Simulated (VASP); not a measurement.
# MgSe (f.blda): single point with LDA

The system is MgSe (f.blda).

```
Mg Se
1.0
     0.00000    2.93563    2.93563
     2.93563    0.00000    2.93563
     2.93563    2.93563    0.00000
Mg Se
1 1
Direct
  0.00000 0.00000 0.00000
  0.25000 0.25000 0.25000
```

```json
{
  "Program": "VASP 6.6.1",
  "Task": "single point",
  "Functional": "LDA",
  "Potentials or basis": "VASP PAW LDA potentials, release 64 (Mg, Se)",
  "Cutoff": "600 eV",
  "k mesh": "8 × 8 × 8",
  "Occupations": "gaussian, width 0.02 eV",
  "Spin": "no spin polarisation"
}
```

- Pressure: -0.2 GPa
- Band gap on the k mesh: 2.57 eV, direct

Levels at points of the mesh, in eV from the valence-band top:
```tsv
k point	band 2	band 3	band 4	band 5	band 6	band 7
(0.00, 0.00, 0.00)	0.00	0.00	0.00	2.57	7.08	7.08
(0.50, 0.00, 0.00)	-3.40	-0.39	-0.39	4.15	6.86	6.86
(0.50, 0.50, 0.00)	-3.10	-1.18	-1.18	3.23	4.78	10.83
```

Wall time 13 s on 1 thread of AMD EPYC 9R45 96-Core Processor (Zen 5), on a shared host, peak memory 0.15 GiB.

Expect the measured gap to be larger: semilocal functionals such as LDA lack the derivative discontinuity.
